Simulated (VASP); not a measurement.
# BN (F-43m) in VASP: a series of runs

The runs below take BN through relaxation of cell and atoms, single point, with LDA.

Program: VASP 6.6.1. These are calculated values, not measurements. Logs are shortened: lines on timing, memory, paths and dates and some standing lists are left out, and cuts for length are marked.

### 1 The cell of the first run

The structure is cubic, space group F-43m (No. 216). The conventional cell has a = 3.581 Å, b = 3.581 Å, c = 3.581 Å, α = 90.00°, β = 90.00°, γ = 90.00°. Within 2.1 Å of B (site symmetry -43m) lie 4 N at 1.55 Å. Within 2.1 Å of N (site symmetry -43m) lie 4 B at 1.55 Å.

### 2 Relaxation of cell and atoms, LDA, target pressure 16 GPa, at which the enthalpy is minimised

Input file INCAR:

```
PREC     = Accurate       # precision mode
ENCUT    = 600            # plane-wave cutoff, eV
EDIFF    = 1E-7           # SCF threshold, eV
ISMEAR   = 0              # smearing method
SIGMA    = 0.01           # smearing width, eV
LREAL    = False          # projectors in reciprocal space
LASPH    = True           # aspherical terms in the spheres
NELM     = 120            # most SCF steps
ALGO     = Normal         # electronic algorithm
ISIF     = 3              # what is computed and relaxed
LWAVE    = False          # write WAVECAR
LCHARG   = False          # write CHGCAR
GGA      = CA             # functional
IBRION   = 2              # ionic algorithm
NSW      = 80             # ionic steps
EDIFFG   = -0.001         # ionic threshold
PSTRESS  = 160.0        
GGA_COMPAT= False        
NELMIN   = 4
```

Input file KPOINTS:

```
regular mesh
0
Gamma
  12 12 12
```

Input file POSCAR:

```
BN
1.0
    0.0000000000      1.7902744181      1.7902744181
    1.7902744181      0.0000000000      1.7902744181
    1.7902744181      1.7902744181      0.0000000000
B N
1 1
Direct
    0.0000000000      0.0000000000      0.0000000000
    0.7500000000      0.7500000000      0.7500000000
```

Potentials or basis: VASP PAW LDA potentials, release 64 (B, N).

Started as:

```sh
> cat potpaw_LDA.64/B/POTCAR potpaw_LDA.64/N/POTCAR > POTCAR
> mpirun -np 1 vasp_std > vasp.out
```

OUTCAR:

```text
PREC = Accurate
   ENCUT = 600
   EDIFF = 1E-7
   ISMEAR = 0
   LREAL = False
   LASPH = True
   NELM = 120
   ISIF = 3
   GGA = CA
   IBRION = 2
   NSW = 80
   EDIFFG = -0.001
   PSTRESS = 160.0
   NELMIN = 4

 ion  position               nearest neighbor table
   1  0.000  0.000  0.000-   2 1.55   2 1.55   2 1.55   2 1.55
   2  0.750  0.750  0.750-   1 1.55   1 1.55   1 1.55   1 1.55

  LATTYP: Found a face centered cubic cell.
 ALAT       =     3.5805488362

  Lattice vectors:

 A1 = (   0.0000000000,   1.7902744181,   1.7902744181)
 A2 = (   1.7902744181,   0.0000000000,   1.7902744181)
 A3 = (   1.7902744181,   1.7902744181,   0.0000000000)

Analysis of symmetry for initial positions (statically):
=====================================================================
 Subroutine PRICEL returns:
 Original cell was already a primitive cell.

 Routine SETGRP: Setting up the symmetry group for a
 face centered cubic supercell.

 Subroutine GETGRP returns: Found 24 space group operations
 (whereof 24 operations were pure point group operations)
 out of a pool of 48 trial point group operations.

The static configuration has the point symmetry T_d .

Analysis of symmetry for dynamics (positions and initial velocities):
=====================================================================
 Subroutine PRICEL returns:
 Original cell was already a primitive cell.

 Routine SETGRP: Setting up the symmetry group for a
 face centered cubic supercell.

 Subroutine GETGRP returns: Found 24 space group operations
 (whereof 24 operations were pure point group operations)
 out of a pool of 48 trial point group operations.

The dynamic configuration has the point symmetry T_d .

 Subroutine INISYM returns: Found 24 space group operations
 (whereof 24 operations are pure point group operations),
 and found     1 'primitive' translations

----------------------------------------------------------------------------------------

                                     Primitive cell

  volume of cell :      11.4760

  direct lattice vectors                    reciprocal lattice vectors
     0.000000000  1.790274418  1.790274418    -0.279286793  0.279286793  0.279286793
     1.790274418  0.000000000  1.790274418     0.279286793 -0.279286793  0.279286793
     1.790274418  1.790274418  0.000000000     0.279286793  0.279286793 -0.279286793

  length of vectors
     2.531830362  2.531830362  2.531830362     0.483738915  0.483738915  0.483738915

  position of ions in fractional coordinates (direct lattice)
     0.000000000  0.000000000  0.000000000
     0.750000000  0.750000000  0.750000000

  ion indices of the primitive-cell ions
   primitive index   ion index
                 1           1
                 2           2

----------------------------------------------------------------------------------------

 KPOINTS: regular mesh

Automatic generation of k-mesh.
 Grid dimensions read from file:
 generate k-points for:   12   12   12

 Generating k-lattice:

  Cartesian coordinates                     Fractional coordinates (reciprocal lattice)
    -0.023273899  0.023273899  0.023273899     0.083333333  0.000000000  0.000000000
     0.023273899 -0.023273899  0.023273899     0.000000000  0.083333333  0.000000000
     0.023273899  0.023273899 -0.023273899     0.000000000  0.000000000  0.083333333

  Length of vectors
     0.040311576  0.040311576  0.040311576

  Shift w.r.t. Gamma in fractional coordinates (k-lattice)
     0.000000000  0.000000000  0.000000000

 Subroutine IBZKPT returns following result:
 ===========================================

 Found     72 irreducible k-points:

 Following reciprocal coordinates:
            Coordinates               Weight
  0.000000  0.000000  0.000000      1.000000
  0.083333  0.000000  0.000000      8.000000
  0.166667  0.000000  0.000000      8.000000
  0.250000  0.000000  0.000000      8.000000
  0.333333  0.000000  0.000000      8.000000
  0.416667  0.000000  0.000000      8.000000
[... 16 lines left out ...]
  0.500000  0.166667  0.000000     24.000000
 -0.416667  0.166667  0.000000     24.000000
 [... further k-points ...]
   k-points           NKPTS =     72   k-points in BZ     NKDIM =     72   number of bands    NBANDS=      8
   number of dos      NEDOS =    301   number of ions     NIONS =      2
   total plane-waves  NPLWV =   8000
   dimension x,y,z NGX =    20 NGY =   20 NGZ =   20
   dimension x,y,z NGXF=    40 NGYF=   40 NGZF=   40
   ions per type =               1   1
   NGX,Y,Z   is equivalent  to a cutoff of  13.13, 13.13, 13.13 a.u.
   NGXF,Y,Z  is equivalent  to a cutoff of  26.26, 26.26, 26.26 a.u.
 SYSTEM =  unknown system
   PREC   = accura    normal or accurate (medium, high low for compatibility)
   ISTART =      0    job   : 0-new  1-cont  2-samecut
   ICHARG =      2    charge: 1-file 2-atom 10-const
   ISPIN  =      1    spin polarized calculation?
   LNONCOLLINEAR =      F non collinear calculations
   LSORBIT =      F    spin-orbit coupling
   LASPH  =      T    aspherical Exc in radial PAW
   ENCUT  =  600.0 eV  44.10 Ry    6.64 a.u.   5.06  5.06  5.06*2*pi/ulx,y,z
   NELM   =    120;   NELMIN=  4; NELMDL= -5     # of ELM steps
   EDIFF  = 0.1E-06   stopping-criterion for ELM
   LREAL  =      F    real-space projection
   EDIFFG = -.1E-02   stopping-criterion for IOM
   NSW    =     80    number of steps for IOM
   IBRION =      2    ionic relax: 0-MD 1-quasi-New 2-CG
   NFREE  =      1    steps in history (QN), initial steepest desc. (CG)
   ISIF   =      3    stress and relaxation
   ISYM   =      2    0-nonsym 1-usesym 2-fastsym
   POTIM  = 0.5000    time-step for ionic-motion
   TEBEG  =    0.0;   TEEND  =   0.0 temperature during run
   PSTRESS=  160.0 pullay stress
   NELECT =       8.0000    total number of electrons
   NUPDOWN=      -1.0000    fix difference up-down
   EMIN   =  10.00;   EMAX   =-10.00  energy-range for DOS
   EFERMI =   0.00;   METHOD = LEGACY
   ISMEAR =     0;   SIGMA  =   0.01  broadening in eV -4-tet -1-fermi 0-gaus
   EFERMI_NEDOS =   21; number of points for ismear=-14 and -15
   IALGO  =     38    algorithm
   IMIX   =      4    mixing-type and parameters
     AMIX     =   0.40;   BMIX     =  1.00
     AMIX_MAG =   1.60;   BMIX_MAG =  1.00
  volume/ion in A,a.u.               =       5.74        38.72
  Fermi-wavevector in a.u.,A,eV,Ry     =   1.451583  2.743094 28.668746  2.107093
  Thomas-Fermi vector in A             =   2.569064
   LORBIT       =      0    0 simple, 1 ext, 2 COOP (PROOUT), +10 PAW based schemes
   GGA     = CA    functional components
   LHFCALC =     F    Hartree Fock is set to
   AEXX    =    0.0000 exact exchange contribution
   IVDW    =     0    specifies the selected vdW correction
   LEPSILON=     F    determine dielectric tensor
   LRPA    =     F    only Hartree local field effects (RPA)
 conjugate gradient relaxation of ions
 non-spin polarized calculation
 Gauss-broadening in eV      SIGMA  =   0.01
  energy-cutoff  :      600.00
  volume of cell :       11.48
 maximum number of plane-waves:       392
   NGX = 11   NGY = 11   NGZ = 11

--------------------------------------- Ionic step        1  -------------------------------------------

 number of electron       7.9999999 magnetization

 Free energy of the ion-electron system (eV)
  ---------------------------------------------------
  ext. energy  EPLUGINS =         0.00000000
  ---------------------------------------------------
  free energy    TOTEN  =       -19.41630805 eV

  energy without entropy =      -19.41630805  energy(sigma->0) =      -19.41630805

------------------------ aborting loop because EDIFF is reached ----------------------------------------

  FORCE on cell =-STRESS in cart. coord.  units (eV):
  Direction    XX          YY          ZZ          XY          YZ          ZX
  --------------------------------------------------------------------------------------
  -------------------------------------------------------------------------------------
  Total        0.0523807      0.0523807      0.0523807      0.0000000     -0.0000000      0.0000000
  in kB        7.3129534      7.3129534      7.3129534      0.0000000     -0.0000000      0.0000000
  external PRESSURE =    -152.6870466 kB  Pullay stress =     160.0000000 kB

 VOLUME and BASIS-vectors are now :
 -----------------------------------------------------------------------------
  energy-cutoff  :      600.00
  volume of cell :       11.48
      direct lattice vectors                 reciprocal lattice vectors
     0.000000000  1.790274418  1.790274418    -0.279286793  0.279286793  0.279286793
     1.790274418  0.000000000  1.790274418     0.279286793 -0.279286793  0.279286793
     1.790274418  1.790274418  0.000000000     0.279286793  0.279286793 -0.279286793
[... 160 lines left out ...]
  FREE ENERGIE OF THE ION-ELECTRON SYSTEM (eV)
  ---------------------------------------------------
  free  energy   TOTEN  =       -19.3963642696 eV

  energy  without entropy=      -19.3963642696  energy(sigma->0) =      -19.39636427

  enthalpy is  TOTEN    =       -18.2898181752 eV   P V=        1.1065460944

--------------------------------------- Ionic step        6  -------------------------------------------

 number of electron       7.9999999 magnetization

 Free energy of the ion-electron system (eV)
  ---------------------------------------------------
  ext. energy  EPLUGINS =         0.00000000
  ---------------------------------------------------
  free energy    TOTEN  =       -19.39596875 eV

  energy without entropy =      -19.39596875  energy(sigma->0) =      -19.39596875

 E-fermi :   8.3299     XC(G=0): -13.4159

 val. band max:        8.2121563201   @ k =   0.0000   0.0000   0.0000
 cond. band min:      12.6294214938   @ k =   0.5000   0.5000   0.0000
 fundamental gap:      4.4172651737
 Fermi energy:         8.3299418719

 k-point     1 :       0.0000    0.0000    0.0000
  band No.  band energies     occupation
      1     -12.6020      2.00000
      2       8.2122      2.00000
      3       8.2122      2.00000
      4       8.2122      2.00000
      5      17.1982      0.00000
      6      17.1982      0.00000
      7      17.1982      0.00000
      8      19.7134      0.00000

 k-point     2 :       0.0833    0.0000    0.0000
  band No.  band energies     occupation
      1     -12.4238      2.00000
      2       7.2661      2.00000
      3       8.0167      2.00000
      4       8.0167      2.00000
      5      17.4932      0.00000
      6      17.4932      0.00000
      7      17.5107      0.00000
      8      20.2061      0.00000
[... 221 lines left out ...]
 k-point    23 :       0.5000    0.1667    0.0000
  band No.  band energies     occupation
      1      -7.8420      2.00000
      2      -2.0595      2.00000
      3       4.3103      2.00000
      4       5.1218      2.00000
      5      17.2532      0.00000
      6      21.2141      0.00000
      7      21.3294      0.00000
      8      23.9116      0.00000

 k-point    24 :      -0.4167    0.1667    0.0000
  band No.  band energies     occupation
      1      -7.6233      2.00000
      2      -2.3675      2.00000
      3       3.8782      2.00000
      4       5.4615      2.00000
      5      17.7097      0.00000
      6      20.7928      0.00000
      7      21.2165      0.00000
      8      24.5788      0.00000

 [... further k-points ...]

------------------------ aborting loop because EDIFF is reached ----------------------------------------

  FORCE on cell =-STRESS in cart. coord.  units (eV):
  Direction    XX          YY          ZZ          XY          YZ          ZX
  --------------------------------------------------------------------------------------
  -------------------------------------------------------------------------------------
  Total        1.1060487      1.1060487      1.1060487      0.0000000      0.0000000     -0.0000000
  in kB      159.9855581    159.9855581    159.9855581      0.0000000      0.0000000     -0.0000000
  external PRESSURE =      -0.0144419 kB  Pullay stress =     160.0000000 kB

 VOLUME and BASIS-vectors are now :
 -----------------------------------------------------------------------------
  energy-cutoff  :      600.00
  volume of cell :       11.08
      direct lattice vectors                 reciprocal lattice vectors
    -0.000000000  1.769258748  1.769258748    -0.282604226  0.282604226  0.282604226
     1.769258748 -0.000000000  1.769258748     0.282604226 -0.282604226  0.282604226
     1.769258748  1.769258748 -0.000000000     0.282604226  0.282604226 -0.282604226

 POSITION                                       TOTAL-FORCE (eV/Angst)
 -----------------------------------------------------------------------------------
      0.00000      0.00000      0.00000         0.000000      0.000000      0.000000
      2.65389      2.65389      2.65389        -0.000000     -0.000000     -0.000000
 -----------------------------------------------------------------------------------
    total drift:                                0.000000      0.000000      0.000000

  FREE ENERGIE OF THE ION-ELECTRON SYSTEM (eV)
  ---------------------------------------------------
  free  energy   TOTEN  =       -19.3959687475 eV

  energy  without entropy=      -19.3959687475  energy(sigma->0) =      -19.39596875

  enthalpy is  TOTEN    =       -18.2898202059 eV   P V=        1.1061485416

 reached required accuracy - stopping structural energy minimisation
```

Run time: 24 s. Hardware: 1 thread of Intel Xeon 8481C, shared host; peak memory 0.12 GiB.

Results:

* Free energy: -19.3960 eV
* Relaxed volume: 5.54 Å³/atom
* Relaxed cell: a = 2.502 Å, b = 2.502 Å, c = 2.502 Å, α = 60.00°, β = 60.00°, γ = 60.00°
* Space group after relaxing (to 0.1 Å): F-43m (No. 216)
* Energy change on relaxing (the run minimises the enthalpy): +10.2 meV/atom
* Ionic steps: 6
* Pressure after relaxing: 16.0 GPa
* Band gap on the k mesh: 4.42 eV (least direct gap 8.99 eV)

The path:
```
step  energy change (eV)  largest force (eV/Å)  pressure (GPa)  volume (Å³)
   1              0.0000                0.0000            0.73        11.48
   2              0.1013                0.0000           38.23        10.59
   3              0.0199                0.0000           15.83        11.08
   4              0.0207                0.0000           16.16        11.07
   5              0.0199                0.0000           15.83        11.08
   6              0.0203                0.0000           16.00        11.08
```

Final structure:
```cif
data_structure
_symmetry_space_group_name_H-M 'P 1'
_symmetry_Int_Tables_number 1
_cell_length_a 2.5021
_cell_length_b 2.5021
_cell_length_c 2.5021
_cell_angle_alpha 60.000
_cell_angle_beta 60.000
_cell_angle_gamma 60.000
_cell_volume 11.08
loop_
_atom_site_label
_atom_site_type_symbol
_atom_site_fract_x
_atom_site_fract_y
_atom_site_fract_z
_atom_site_occupancy
B1 B 0.00000 0.00000 0.00000 1
N1 N 0.75000 0.75000 0.75000 1
```

Levels at points of the mesh, in eV from the valence-band top:
| k point | band 1 | band 2 | band 3 | band 4 | band 5 | band 6 | band 7 | band 8 |
| --- | --- | --- | --- | --- | --- | --- | --- | --- |
| (0.00, 0.00, 0.00) | -20.81 | 0.00 | 0.00 | 0.00 | 8.99 | 8.99 | 8.99 | 11.50 |
| (0.50, 0.00, 0.00) | -16.22 | -11.31 | -2.07 | -2.07 | 10.92 | 10.92 | 11.07 | 15.67 |
| (0.50, 0.50, 0.00) | -14.76 | -9.31 | -5.25 | -5.25 | 4.42 | 9.51 | 18.70 | 18.70 |

Caveat: the cell is relaxed towards a set pressure, so the run minimises the enthalpy, not the energy. A k mesh can miss the band edges.

### 3 Single point, LDA

This run uses another cell than the first one, of 5.62 Å³/atom.

Input file INCAR:

```
PREC     = Accurate       # precision mode
ENCUT    = 600            # plane-wave cutoff, eV
EDIFF    = 1E-6           # SCF threshold, eV
ISMEAR   = 0              # smearing method
SIGMA    = 0.01           # smearing width, eV
LREAL    = False          # projectors in reciprocal space
LASPH    = True           # aspherical terms in the spheres
NELM     = 120            # most SCF steps
ALGO     = Normal         # electronic algorithm
ISIF     = 2              # what is computed and relaxed
LWAVE    = False          # write WAVECAR
LCHARG   = False          # write CHGCAR
NBANDS   = 11             # bands
GGA_COMPAT= False
```

KPOINTS is that of step 2.

Input file POSCAR:

```
BN
1.0
    0.0000000000      1.7782587919      1.7782587919
    1.7782587919      0.0000000000      1.7782587919
    1.7782587919      1.7782587919      0.0000000000
B N
1 1
Direct
    0.0000000000      0.0000000000      0.0000000000
    0.7500000000      0.7500000000      0.7500000000
```

Potentials or basis: VASP PAW LDA potentials, release 64 (B, N).

Started as:

```sh
> cat potpaw_LDA.64/B/POTCAR potpaw_LDA.64/N/POTCAR > POTCAR
> mpirun -np 1 vasp_std > vasp.out
```

It took 9.3 s on 1 thread of Intel Xeon 8481C, shared host; peak memory 0.12 GiB.

The run converged. Its results:

```
Free energy            : -19.4086 eV
Pressure               : 9.3 GPa
Band gap on the k mesh : 4.40 eV (least direct gap 8.91 eV)
```

Levels at points of the mesh, in eV from the valence-band top:
| k point | band 1 | band 2 | band 3 | band 4 | band 5 | band 6 | band 7 | band 8 | band 9 |
| --- | --- | --- | --- | --- | --- | --- | --- | --- | --- |
| (0.00, 0.00, 0.00) | -20.63 | 0.00 | 0.00 | 0.00 | 8.91 | 8.91 | 8.91 | 11.25 | 25.42 |
| (0.50, 0.00, 0.00) | -16.12 | -11.17 | -2.04 | -2.04 | 10.83 | 10.83 | 10.86 | 15.51 | 23.80 |
| (0.50, 0.50, 0.00) | -14.67 | -9.21 | -5.17 | -5.17 | 4.40 | 9.42 | 18.45 | 18.45 | 21.36 |

Caveat: the cell stands under pressure. A k mesh can miss the band edges.
